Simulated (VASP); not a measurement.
Write the native input for VASP 6.6.1 that does the following.

| Item | Value |
| --- | --- |
| Task | single point |
| Functional | PBE |
| Potentials or basis | VASP PAW PBE potentials, release 64 (Te, Be) |
| Cutoff | 560 eV |
| k mesh | 11 × 11 × 11 |
| Occupations | gaussian, width 0.03 eV |
| Spin | non-collinear spin, zero start, spin-orbit coupling |
| Starting moments | [[0.0, 0.0, 0.0], [0.0, 0.0, 0.0]] μB |
| Tolerance level | standard |
| Purpose | stress |
| Further INCAR settings | ALGO = Normal; EDIFF = 1e-06 |

The structure of BeTe lies in POSCAR:

```
BeTe
1.0
    0.0000000000      2.7700000000      2.7423000000
    2.7700000000      0.0000000000      2.7423000000
    2.7700000000      2.7700000000      0.0000000000
Te Be
1 1
Direct
    0.7500000000      0.7500000000      0.7500000000
    0.0144404300      0.0144404300     -0.0144404300
```

This cell differs from its parent crystal: last atom moved by 0.08 Å along z, cell strained by -1.0% along z.

The input as run:

INCAR

```
GGA      = PE             # functional
LSORBIT  = True           # spin-orbit coupling
MAGMOM   = 0 0 0 0 0 0    # initial moments
LORBIT   = 11             # projections on sites
ISMEAR   = 0              # smearing method
SIGMA    = 0.03           # smearing width, eV
LWAVE    = False          # write WAVECAR
LCHARG   = False          # write CHGCAR
ISIF     = 2              # what is computed and relaxed
PREC     = Accurate       # precision mode
LASPH    = True           # aspherical terms in the spheres
LREAL    = False          # projectors in reciprocal space
ALGO     = Normal         # electronic algorithm
EDIFF    = 1E-6           # SCF threshold, eV
NELM     = 200            # most SCF steps
GGA_COMPAT= False        
ENCUT    = 560            # plane-wave cutoff, eV
EFERMI   = MIDGAP
```

KPOINTS

```
Automatic mesh
0
Gamma
  11 11 11
  0 0 0
```

Potentials or basis: VASP PAW PBE potentials, release 64 (Te, Be).

Run with:

```console
$ cat potpaw_PBE.64/Te/POTCAR potpaw_PBE.64/Be/POTCAR > POTCAR
$ mpirun -np 1 vasp_ncl > vasp.out
```

Results of the run:

```json
{"Pressure": "5.4 GPa", "Largest force": "0.623 eV/Å", "Net moment": "0.00 μB per cell", "Valence electrons inside the program's atomic spheres": "Te 3.54; Be 1.01"}
```

Caveat: the cell differs from its parent crystal (last atom moved by 0.08 Å along z, cell strained by -1.0% along z); the cell stands under pressure.

It took 4.3 min on 1 thread of AMD EPYC 9R45 96-Core Processor (Zen 5) (shared host), peak memory 0.58 GiB.
